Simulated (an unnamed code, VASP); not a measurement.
**One calculation of IrS, two programs**

```
Ir S
1.0
     3.48970    0.00000    0.00000
    -1.74485    3.02217    0.00000
     0.00000    0.00000    4.34569
Ir S
1 1
Cartesian
  0.0000 0.0000 2.1728
  1.7448 1.0074 0.0000
```

Alike in both runs: task single point; functional PBE; k mesh 9 × 9 × 6; occupations fermi-dirac, width 0.05 eV; no spin polarisation.

|  | VASP | unnamed code |
| --- | --- | --- |
| version | VASP 6.6.1 | unnamed code |
| potentials or method | VASP PAW PBE potentials, release 64 (Ir, S), cutoff 500 eV | all-electron LAPW, scalar-relativistic |

The unnamed code gave:

| Property | Result |
| --- | --- |
| gap on the k mesh at the Fermi level (eV) | none |
| pressure (GPa) | -27.6 |
| traceless stress, the component that is largest in VASP (GPa) | -7.03 |

Question: Estimate VASP's values.

Answer: gap on the k mesh at the Fermi level (eV): none; pressure (GPa): -27.6; traceless stress, the component that is largest in VASP (GPa): -7.09.

A gap of «none» marks a metal or a gap that the smearing closes. The unnamed code ran all-electron here, and VASP with PAW potentials.

Spin-orbit coupling is off throughout.

Time and hardware:

|  | VASP | unnamed code |
| --- | --- | --- |
| wall time | not given | 15 s |
| run on | 1 core | 1 thread |
| processor | Intel Xeon 8259CL | Arm Neoverse V2 |
| launch command | `mpirun -np 1 vasp_std > vasp.out` | `dft run input.yaml --threads 1 --pin off --max-ram 3072MiB --backend cpu --events-out ev --progress --plain --runs-dir out` |

Each time is that of a single run on a host shared with other jobs, which can slow it. A run may also have computed things that aren't shown. The unnamed code was a development build.
